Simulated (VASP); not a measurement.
# SiH6O in VASP: a series of runs

The runs below take SiH6O through single point, with PBEsol.

Everything below comes from runs of VASP 6.6.1. Logs are shortened: lines on timing, memory, paths and dates and some standing lists are left out, and cuts for length are marked.

### Step 1. The cell of the first run

The cell holds a disordered packing, 24 atoms: a = 6.906 Å, b = 6.906 Å, c = 6.906 Å, α = 90.00°, β = 90.00°, γ = 90.00°.

### Step 2. Single point, PBEsol

Contents of INCAR:

```
PREC = Accurate
ENCUT = 520
EDIFF = 1E-6
ISMEAR = -1
SIGMA = 0.02
LREAL = F
LASPH = T
NELM = 120
ALGO = Normal
ISIF = 2
LWAVE = F
LCHARG = F
GGA = PS
NBANDS = 42
GGA_COMPAT = F
```

Contents of KPOINTS:

```
regular mesh
0
Gamma
  1 1 1
```

Contents of POSCAR:

```
SiH6O
1.0
    6.9062330000      0.0000000000      0.0000000000
    0.0000000000      6.9062330000      0.0000000000
    0.0000000000      0.0000000000      6.9062330000
Si H O
3 18 3
Direct
    0.5937969368      0.7104162284      0.0233557136
    0.1809380019      0.9500837866      1.0264206261
    0.4061693256      0.1861796438      0.3918199690
    0.5765082064      0.6013698061      0.1909144971
    0.8090662449      0.6981953838      0.0143927956
    0.4100064391      0.6285771129     -0.0810137741
    0.5726855726      0.9250773902      0.0178679173
    0.0005502276      1.0301708616      1.1134434648
    0.2999030007      0.8191875368      1.1578526239
    0.1688619541      0.8753397112      0.8161033663
    0.3579085733      1.1061746686      0.9918142061
    0.4167974061      0.0093683489      0.5294058280
    0.4012027975      0.3582416058      0.5309841125
    0.5979236438      0.2002973256      0.2486304763
    0.2695536047      0.1944764968      0.2601418168
    0.9616964849      0.6947637011      0.4020570983
    0.9514738353      0.7777611905      0.6248268774
    1.0173563504      0.1759569942      0.6760704425
    0.9192131224      0.0321883145      0.5102202605
    0.1085251540      0.4922944245      0.2735934336
    0.0184615839      0.4085439921      0.4714436944
    0.8754555486      0.7668435166      0.5022274806
    0.9284511542      0.1697741736      0.5749588813
   -0.0013321300      0.4875161322      0.3480623952
```

Potentials or basis: VASP PAW PBE potentials, release 64 (Si, H, O).

On the command line:

```console
> cat potpaw_PBE.64/Si/POTCAR potpaw_PBE.64/H/POTCAR potpaw_PBE.64/O/POTCAR > POTCAR
> mpirun -np 1 vasp_gam > vasp.out
```

OUTCAR:

```text
PREC = Accurate
   ENCUT = 520
   EDIFF = 1E-6
   ISMEAR = -1
   LREAL = F
   LASPH = T
   NELM = 120
   ISIF = 2
   GGA = PS

 ion  position               nearest neighbor table
   1  0.594  0.710  0.023-   4 1.39   7 1.49   5 1.49   6 1.57
   2  0.181  0.950  0.026-   8 1.49   9 1.52  10 1.54  11 1.65
   3  0.406  0.186  0.392-  15 1.31  13 1.53  12 1.55  14 1.66
   4  0.577  0.601  0.191-   1 1.39
   5  0.809  0.698  0.014-   1 1.49
   6  0.410  0.629  0.919-   1 1.57
   7  0.573  0.925  0.018-   1 1.49
   8  0.001  0.030  0.113-   2 1.49
   9  0.300  0.819  0.158-   2 1.52
[... 10 lines left out ...]
  20  0.109  0.492  0.274-  24 0.92
  21  0.018  0.409  0.471-  24 1.02
  22  0.875  0.767  0.502-  17 1.00  16 1.04
  23  0.928  0.170  0.575-  18 0.93  19 1.05
  24  0.999  0.488  0.348-  20 0.92  21 1.02

  LATTYP: Found a simple cubic cell.
 ALAT       =     6.9062330000

  Lattice vectors:

 A1 = (   6.9062330000,   0.0000000000,   0.0000000000)
 A2 = (   0.0000000000,   6.9062330000,   0.0000000000)
 A3 = (   0.0000000000,   0.0000000000,   6.9062330000)

Analysis of symmetry for initial positions (statically):
=====================================================================
 Subroutine PRICEL returns:
 Original cell was already a primitive cell.

 Routine SETGRP: Setting up the symmetry group for a
 simple cubic supercell.

 Subroutine GETGRP returns: Found  1 space group operations
 (whereof  1 operations were pure point group operations)
 out of a pool of 48 trial point group operations.

The static configuration has the point symmetry C_1 .

Analysis of symmetry for dynamics (positions and initial velocities):
=====================================================================
 Subroutine PRICEL returns:
 Original cell was already a primitive cell.

 Routine SETGRP: Setting up the symmetry group for a
 simple cubic supercell.

 Subroutine GETGRP returns: Found  1 space group operations
 (whereof  1 operations were pure point group operations)
 out of a pool of 48 trial point group operations.

The dynamic configuration has the point symmetry C_1 .

 Subroutine INISYM returns: Found  1 space group operations
 (whereof  1 operations are pure point group operations),
 and found     1 'primitive' translations

----------------------------------------------------------------------------------------
[... 116 lines left out ...]
   NSW    =      0    number of steps for IOM
   IBRION =     -1    ionic relax: 0-MD 1-quasi-New 2-CG
   NFREE  =      0    steps in history (QN), initial steepest desc. (CG)
   ISIF   =      2    stress and relaxation
   ISYM   =      2    0-nonsym 1-usesym 2-fastsym
   POTIM  = 0.5000    time-step for ionic-motion
   TEBEG  =    0.0;   TEEND  =   0.0 temperature during run
   PSTRESS=    0.0 pullay stress
   NELECT =      48.0000    total number of electrons
   NUPDOWN=      -1.0000    fix difference up-down
   EMIN   =  10.00;   EMAX   =-10.00  energy-range for DOS
   EFERMI =   0.00;   METHOD = LEGACY
   ISMEAR =    -1;   SIGMA  =   0.02  broadening in eV -4-tet -1-fermi 0-gaus
   EFERMI_NEDOS =   21; number of points for ismear=-14 and -15
   IALGO  =     38    algorithm
   IMIX   =      4    mixing-type and parameters
     AMIX     =   0.40;   BMIX     =  1.00
     AMIX_MAG =   1.60;   BMIX_MAG =  1.00
  volume/ion in A,a.u.               =      13.73        92.62
  Fermi-wavevector in a.u.,A,eV,Ry     =   0.861484  1.627969 10.097634  0.742155
  Thomas-Fermi vector in A             =   1.979145
   LORBIT       =      0    0 simple, 1 ext, 2 COOP (PROOUT), +10 PAW based schemes
   GGA     = PS    functional components
   LHFCALC =     F    Hartree Fock is set to
   AEXX    =    0.0000 exact exchange contribution
   IVDW    =     0    specifies the selected vdW correction
   LEPSILON=     F    determine dielectric tensor
   LRPA    =     F    only Hartree local field effects (RPA)
 non-spin polarized calculation
  energy-cutoff  :      520.00
  volume of cell :      329.40
 maximum number of plane-waves:      4415
 NGX is ok and might be reduce to    50
   NGX = 25   NGY = 25   NGZ = 25

 number of electron      48.0000000 magnetization

 Free energy of the ion-electron system (eV)
  ---------------------------------------------------
  ext. energy  EPLUGINS =         0.00000000
  ---------------------------------------------------
  free energy    TOTEN  =       -96.94637527 eV

  energy without entropy =      -96.94637527  energy(sigma->0) =      -96.94637527

 E-fermi :  -2.7423     XC(G=0):  -6.2129

 val. band max:       -3.2794195740   @ k =   0.0000   0.0000   0.0000
 cond. band min:       1.2093137842   @ k =   0.0000   0.0000   0.0000
 fundamental gap:      4.4887333582
 Fermi energy:        -2.7422904912

 k-point     1 :       0.0000    0.0000    0.0000
  band No.  band energies     occupation
      1     -22.5520      2.00000
      2     -21.6393      2.00000
      3     -20.8525      2.00000
      4     -11.2620      2.00000
      5     -10.5685      2.00000
      6     -10.1970      2.00000
[... 28 lines left out ...]
     35       4.5759      0.00000
     36       4.9559      0.00000
 [bands above 36 left out]

------------------------ aborting loop because EDIFF is reached ----------------------------------------

  FORCE on cell =-STRESS in cart. coord.  units (eV):
  Direction    XX          YY          ZZ          XY          YZ          ZX
  --------------------------------------------------------------------------------------
  -------------------------------------------------------------------------------------
  Total        1.1850159     -0.0879151      2.6644012     -5.4117393      0.3145596      2.3174176
  in kB        5.7638290     -0.4276124     12.9594487    -26.3222959      1.5299942     11.2717464
  external PRESSURE =       6.0985551 kB  Pullay stress =       0.0000000 kB

 VOLUME and BASIS-vectors are now :
 -----------------------------------------------------------------------------
  energy-cutoff  :      520.00
  volume of cell :      329.40
      direct lattice vectors                 reciprocal lattice vectors
     6.906233000  0.000000000  0.000000000     0.144796737  0.000000000  0.000000000
     0.000000000  6.906233000  0.000000000     0.000000000  0.144796737  0.000000000
     0.000000000  0.000000000  6.906233000     0.000000000  0.000000000  0.144796737

 POSITION                                       TOTAL-FORCE (eV/Angst)
 -----------------------------------------------------------------------------------
      4.10090      4.90630      0.16130        -0.367499      0.660944     -1.332467
      1.24960      6.56150      0.18247         2.023975      1.181173     -1.071441
      2.80510      1.28580      2.70600         5.359978     -0.036809      2.942319
      3.98150      4.15320      1.31850        -0.513696     -0.756634      2.452403
      5.58760      4.82190      0.09940         0.385312     -0.607293     -1.068966
      2.83160      4.34110      6.34673         1.308556      0.110236     -0.467204
[... 16 lines left out ...]
      6.41210      1.17250      3.97080        -1.684982     -0.861579     -2.650363
      6.89703      3.36690      2.40380        -2.169820     -0.705128      1.908590
 -----------------------------------------------------------------------------------
    total drift:                               -0.000382      0.000697     -0.000824

  FREE ENERGIE OF THE ION-ELECTRON SYSTEM (eV)
  ---------------------------------------------------
  free  energy   TOTEN  =       -96.9463752682 eV

  energy  without entropy=      -96.9463752682  energy(sigma->0) =      -96.94637527
```

OSZICAR:

```text
N       E                     dE             d eps       ncg     rms          rms(c)
DAV:   1     0.260009257604E+03    0.26001E+03   -0.20657E+04    84   0.957E+02
DAV:   2    -0.713960565806E+02   -0.33141E+03   -0.30717E+03   110   0.213E+02
DAV:   3    -0.104520151473E+03   -0.33124E+02   -0.32923E+02   120   0.694E+01
DAV:   4    -0.105037233880E+03   -0.51708E+00   -0.51645E+00    96   0.993E+00
DAV:   5    -0.105045968444E+03   -0.87346E-02   -0.87323E-02   112   0.125E+00    0.180E+01
DAV:   6    -0.981425152955E+02    0.69035E+01   -0.17775E+01    96   0.167E+01    0.878E+00
DAV:   7    -0.971571060114E+02    0.98541E+00   -0.12580E+00   112   0.460E+00    0.409E+00
DAV:   8    -0.969142640681E+02    0.24284E+00   -0.45701E-01    96   0.295E+00    0.601E-01
DAV:   9    -0.969340288371E+02   -0.19765E-01   -0.47293E-02    96   0.981E-01    0.345E-01
DAV:  10    -0.969426741549E+02   -0.86453E-02   -0.68109E-03   104   0.364E-01    0.153E-01
DAV:  11    -0.969456764377E+02   -0.30023E-02   -0.23026E-03    96   0.221E-01    0.661E-02
DAV:  12    -0.969462518509E+02   -0.57541E-03   -0.73107E-04    88   0.157E-01    0.374E-02
DAV:  13    -0.969463495335E+02   -0.97683E-04   -0.20256E-04   104   0.699E-02    0.233E-02
DAV:  14    -0.969463731671E+02   -0.23634E-04   -0.13888E-04    86   0.644E-02    0.158E-02
DAV:  15    -0.969463737250E+02   -0.55792E-06   -0.20922E-05   104   0.277E-02    0.723E-03
DAV:  16    -0.969463748963E+02   -0.11713E-05   -0.10465E-05    94   0.159E-02    0.285E-03
DAV:  17    -0.969463752682E+02   -0.37187E-06   -0.12396E-06    72   0.652E-03
   1 F= -.96946375E+02 E0= -.96946375E+02  d E =-.241749E-11
```

stdout:

```text
POSCAR found type information on POSCAR SiH O
 POSCAR found :  3 types and      24 ions
 scaLAPACK will be used
 -----------------------------------------------------------------------------
|                                                                             |
|                                                                             |
|     You have a (more or less) 'large supercell' and for larger cells it     |
|     might be more efficient to use real-space projection operators.         |
|     Therefore, try LREAL= Auto in the INCAR file.                           |
|     Mind: For very accurate calculation, you might also keep the            |
|     reciprocal projection scheme (i.e. LREAL=.FALSE.).                      |
|                                                                             |
 -----------------------------------------------------------------------------

 -----------------------------------------------------------------------------
|                                                                             |
|                                                                             |
|     You enforced a specific xc type in the INCAR file but a different       |
|     I HOPE YOU KNOW WHAT YOU ARE DOING!                                     |
|                                                                             |
 -----------------------------------------------------------------------------

 LDA part: xc-table for (Slater+PW92), standard interpolation
 POSCAR, INCAR and KPOINTS ok, starting setup
 FFT: planning ... GRIDC
 FFT: planning ... GRID_SOFT
 FFT: planning ... GRID
 WAVECAR not read
 entering main loop
```

Run time: 36 s. Hardware: 1 thread of Intel Xeon 8481C, shared host; peak memory 0.4 GiB.

Results:

| Item | Value |
| --- | --- |
| Free energy | -96.9464 eV |
| Pressure | 0.6 GPa |
| Largest force | 6.115 eV/Å |

Forces on the atoms (eV/Å):
```
Si  -0.367  0.661 -1.332
Si   2.024  1.181 -1.071
Si   5.360 -0.037  2.942
H   -0.514 -0.757  2.452
H    0.385 -0.607 -1.069
H    1.309  0.110 -0.467
H   -0.074  0.066  0.320
H   -0.149  0.094 -0.093
H   -0.647 -0.058 -0.001
H   -0.371 -0.117  0.667
H   -1.645 -0.741  0.064
H   -0.192  0.425 -0.703
H   -0.069 -0.260 -0.401
H   -1.329 -0.180  1.266
H   -3.691  0.139 -2.645
H   -1.009 -0.106  1.403
H   -0.414 -0.313 -0.852
H    1.585 -0.630  1.816
H    0.209  1.291  1.175
H    3.049 -0.431 -1.674
H   -0.355  0.169 -1.570
O    0.763  1.667  0.514
O   -1.685 -0.862 -2.650
O   -2.170 -0.705  1.909
```

Caveat: the k points lie up to 0.91 Å⁻¹ apart, too coarse for converged energies, forces and pressures; the PAW data sets were made with another functional, which shifts forces and pressure a little.

### Step 3. Single point, PBEsol

Contents of INCAR:

```
ALGO = Normal
EDIFF = 1E-6
ENCUT = 520
GGA = PS
GGA_COMPAT = False
ISIF = 2
ISMEAR = -1
LASPH = True
LCHARG = False
LREAL = False
LWAVE = False
NBANDS = 42
NELM = 120
PREC = Accurate
SIGMA = 0.02
```

Contents of KPOINTS:

```
k-points
0
Gamma
  1 1 1
```

Contents of POSCAR:

```
SiH6O
1.0
    6.9062330000      0.0000000000      0.0000000000
    0.0000000000      6.9062330000      0.0000000000
    0.0000000000      0.0000000000      6.9062330000
Si H O
3 18 3
Direct
    0.6776052879      0.8042879526     -0.0386896880
    0.2559861505      1.0566541847      0.9336348774
    0.4625386951      0.1830954733      0.3543320939
    0.5472882250      0.8261956989      0.1665162470
    0.8644075576      0.7878969621      0.0663893037
    0.6341517872      0.6277517715     -0.1470410859
    0.6236105848      0.9879481332     -0.1495315898
    0.0815205627      1.1882888979      0.9867897593
    0.2631246296      0.8703442238      1.0488641203
    0.2097380728      0.9443787952      0.7447185752
    0.4315956325      1.1543630225      0.9060800584
    0.3321057949      0.0212272016      0.3541148988
    0.4204318041      0.2861762700      0.5143614471
    0.6560884928      0.1549035487      0.2745346124
    0.3886054815      0.3312804535      0.1867009121
    1.0442740637      0.7700580041      0.4892247337
    0.8466989168      0.6659636302      0.5057894803
    0.8214898049      0.1294048434      0.7322950152
    0.8744274918      0.0246444046      0.5457968186
    0.1286374207      0.3660606296      0.3112261055
   -0.0378064279      0.2623716866      0.4136987559
    0.9252945853      0.7691313050      0.5543108667
    0.8183766751      0.1512836303      0.5899598232
    0.0000289593      0.3353926808      0.2888694893
```

Potentials or basis: VASP PAW PBE potentials, release 64 (Si, H, O).

On the command line:

```console
> cat potpaw_PBE.64/Si/POTCAR potpaw_PBE.64/H/POTCAR potpaw_PBE.64/O/POTCAR > POTCAR
> mpirun -np 1 vasp_gam > vasp.out
```

It took 46 s on 1 thread of Intel Xeon 8481C, shared host; peak memory 0.4 GiB.

The run converged. Its results:

- Free energy: -97.8486 eV
- Pressure: 1.3 GPa
- Largest force: 4.050 eV/Å

Forces on the atoms (eV/Å):
```
Si  -1.131  0.630  2.554
Si  -3.113 -1.521 -0.617
Si   0.332  0.603 -3.991
H    0.890 -0.412 -1.861
H    0.612  0.159 -0.390
H   -0.188 -0.395 -0.302
H    0.570 -0.627  0.208
H    0.706 -0.523 -0.228
H    0.044  0.557  0.282
H    0.195  0.654  0.134
H    1.446  1.105 -0.138
H   -0.581 -1.118 -0.081
H   -0.250  1.826  3.110
H    0.397 -0.378  0.117
H    0.144 -0.865  1.028
H    1.798 -0.336 -1.046
H   -0.279 -0.751 -0.588
H    0.069  0.415 -0.547
H   -0.563  0.016  0.181
H    2.827  0.757  0.124
H   -0.039  0.971 -1.148
O   -1.347  1.064  1.466
O    0.488 -0.645  0.504
O   -3.030 -1.187  1.230
```

Stress tensor (GPa, compression positive):
```
 3.62  1.11  0.42
 1.11  1.12  2.01
 0.42  2.01 -0.78
```

Levels at points of the mesh, in eV from the Fermi level:
```
           k point  band 21  band 22  band 23  band 24  band 25  band 26  band 27  band 28
(0.00, 0.00, 0.00)    -1.46    -1.17    -0.70    -0.53     3.92     4.92     5.17     5.48
```

Caveat: the k points lie up to 0.91 Å⁻¹ apart, too coarse for converged energies, forces and pressures; the PAW data sets were made with another functional, which shifts forces and pressure a little.

[end of part 1 of 3]
